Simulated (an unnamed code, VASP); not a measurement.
Two plane-wave programs on CeO2

```
Ce O
1.0
     1.93162    1.11522    3.15555
    -1.93162    1.11522    3.15555
     0.00000   -2.23045    3.15555
Ce O
1 2
Direct
  0.00000 0.00000 0.00000
  0.24999 0.24999 0.24999
  0.75001 0.75001 0.75001
```

Alike in both runs: functional PBE; k mesh 10 × 10 × 10; occupations gaussian, width 0.05 eV; no spin polarisation.

The unnamed code relaxed the structure, and its values are those at the end. VASP's run is a single point on that final structure, the one shown.

|  | VASP | unnamed code |
| --- | --- | --- |
| version | VASP 6.6.1 | unnamed code |
| potentials or method | VASP PAW PBE potentials, release 64 (Ce, O) | scalar-relativistic, plane waves, PAW |
| plane-wave cutoff (eV) | 520 | 420 |
| valence electrons in the cell | 24 | 24 |

The unnamed code gave:

```
gap on the k mesh at the Fermi level (eV) : 1.92
least direct gap on the mesh (eV)         : 1.99
pressure (GPa)                            : 0.0
```

**Question.** What did VASP give for the same quantities?

**Answer.** gap on the k mesh at the Fermi level (eV): 1.89; least direct gap on the mesh (eV): 1.95; pressure (GPa): 0.0.

Neither program's run includes spin-orbit coupling.

How long it took:

- unnamed code: 5.4 s of wall time on 2 threads of an Arm Neoverse V2, started by `dft run input.yaml --threads 2 --pin off --max-ram 2662MiB --backend cpu --events-out ev --progress --plain --runs-dir out`.

Each run was timed once on a host shared with other jobs, which can slow it. The unnamed code's time covers its whole relaxation, of 2 steps. The unnamed code was a development build. These times show the scale of the cost.
